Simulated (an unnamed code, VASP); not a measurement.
**BN: VASP beside the unnamed code**

Contents of INCAR:

```
PREC     = Accurate       # precision mode
ENCUT    = 520            # plane-wave cutoff, eV
EDIFF    = 1E-6           # SCF threshold, eV
ISMEAR   = 0              # smearing method
SIGMA    = 0.02           # smearing width, eV
LREAL    = F              # projectors in reciprocal space
LASPH    = T              # aspherical terms in the spheres
NELM     = 120            # most SCF steps
ALGO     = Normal         # electronic algorithm
ISIF     = 2              # what is computed and relaxed
LWAVE    = F              # write WAVECAR
LCHARG   = F              # write CHGCAR
LDIPOL   = T            
IDIPOL   = 3            
DIPOL    = 0.5 0.5 0.500
NBANDS   = 11             # bands
GGA_COMPAT= F            
NELMDL   = -8
```

KPOINTS

```
Automatic mesh
0
Gamma
  12 12 1
```

Contents of POSCAR:

```
BN
1.0
    2.3010000000      0.0000000000      0.0000000000
   -1.1505000000      1.9927244541      0.0000000000
    0.0000000000      0.0000000000     28.0000000000
B N
1 1
Direct
    0.3333333333      0.6666666667      0.5153035714
    0.6666666667      0.3333333333      0.4846964286
```

Input for the unnamed code:

```yaml
crystal:
  lattice:
    - [2.301, 0.0, 0.0]
    - [-1.1505, 1.9927244541, 0.0]
    - [0.0, 0.0, 28.0]
  atoms:
    - { symbol: B, position: [0.3333333333, 0.6666666667, 0.5153035714] }
    - { symbol: "N", position: [0.6666666667, 0.3333333333, 0.4846964286] }
  periodic: [true, true, false]
basis:
  ecutwfc: 420
kpoints:
  mp_grid: { grid: [12, 12, 1] }
hamiltonian:
  xc: lda
scf:
  occupations: { method: gaussian, width: 0.02 }
output:
  forces: true
  stress: true
  eigenvalues: true
```

Alike in both runs: task single point; functional LDA; k mesh 12 × 12 × 1; occupations gaussian, width 0.02 eV; no spin polarisation.

```csv
,VASP,unnamed code
version,VASP 6.6.1,unnamed code
potentials or method,"VASP PAW LDA potentials, release 64 (B, N), cutoff 520 eV","scalar-relativistic, plane waves, PAW"
valence electrons in the cell,8,8
```

```csv
,VASP,unnamed code,unnamed code less VASP
gap on the k mesh at the Fermi level (eV),none,none,-
rms of the force components (eV/Å),4.327,4.352,+0.0257
```

LDA's correlation is that of Perdew and Zunger in VASP and of Perdew and Wang (1992) in the unnamed code. Atom by atom the forces differ by 0.026 eV/Å (rms over components). A gap of «none» marks a metal or a gap that the smearing closes.

How long it took:

|  | VASP | unnamed code |
| --- | --- | --- |
| wall time | not given | 1.7 s |
| run on | 1 core | 1 thread |
| processor | Intel Xeon Platinum 8375C (Ice Lake) | Intel Xeon 6975P-C (Granite Rapids) |
| launch command | `mpirun -np 1 vasp_std > vasp.out` | `dft run input.yaml --threads 1 --pin off --max-ram 3072MiB --backend cpu --events-out ev --progress --plain --runs-dir out` |

Each time is that of a single run on a host shared with other jobs, which can slow it. A time includes anything else that the run computed. The unnamed code was a development build.
